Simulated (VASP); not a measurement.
ZnHg3:

```
Zn Hg
1.0
     4.67000    0.00000    0.00000
     0.00000    4.67000    0.00000
     0.00000    0.00000    4.67000
Zn Hg
1 3
Cartesian
  0.0000 0.0000 0.0000
  0.0000 2.3350 2.3350
  2.3350 0.0000 2.3350
  2.3350 2.3350 0.0000
```

```yaml
Program: VASP 6.6.1
Task: relaxation of cell and atoms
Functional: LDA
Potentials_or_basis: VASP PAW LDA potentials, release 64 (Zn, Hg)
Cutoff: 500 eV
k_mesh: 5 × 5 × 5
Occupations: methfessel-paxton, width 0.05 eV
Spin: no spin polarisation
```

At the start: pressure -6.4 GPa; volume 25.46 Å³/atom.

Question: Where does the relaxation end?

Answer: Over 5 steps the energy falls by 155.1 meV/atom and the volume is 20.09 Å³/atom (-21.1 %); space group Pm-3m (No. 221, to 0.1 Å) before and after.

The path:
| step | energy change (eV) | largest force (eV/Å) | pressure (GPa) | volume (Å³) |
| --- | --- | --- | --- | --- |
| 1 | 0.0000 | 0.0000 | -6.38 | 101.85 |
| 2 | -0.5010 | 0.0000 | -4.66 | 87.62 |
| 3 | -0.5597 | 0.0000 | 4.69 | 75.84 |
| 4 | -0.6184 | 0.0000 | -0.76 | 81.18 |
| 5 | -0.6205 | 0.0000 | -0.10 | 80.37 |

Final structure:
```
Zn Hg
1.0
     4.31554    0.00000    0.00000
     0.00000    4.31554    0.00000
     0.00000    0.00000    4.31554
Zn Hg
1 3
Direct
  0.00000 0.00000 0.00000
  0.00000 0.50000 0.50000
  0.50000 0.00000 0.50000
  0.50000 0.50000 0.00000
```

Caveat: the volume moved by over 15 % at a fixed basis, so the end points are rough.

Run time: the LDA cell relaxation behind this (4 atoms in its input) needed 2.7 min of wall time on one MPI rank of Intel Xeon 8481C. The command was `mpirun -np 1 vasp_std > vasp.out`. The host was shared, so the time is rough.
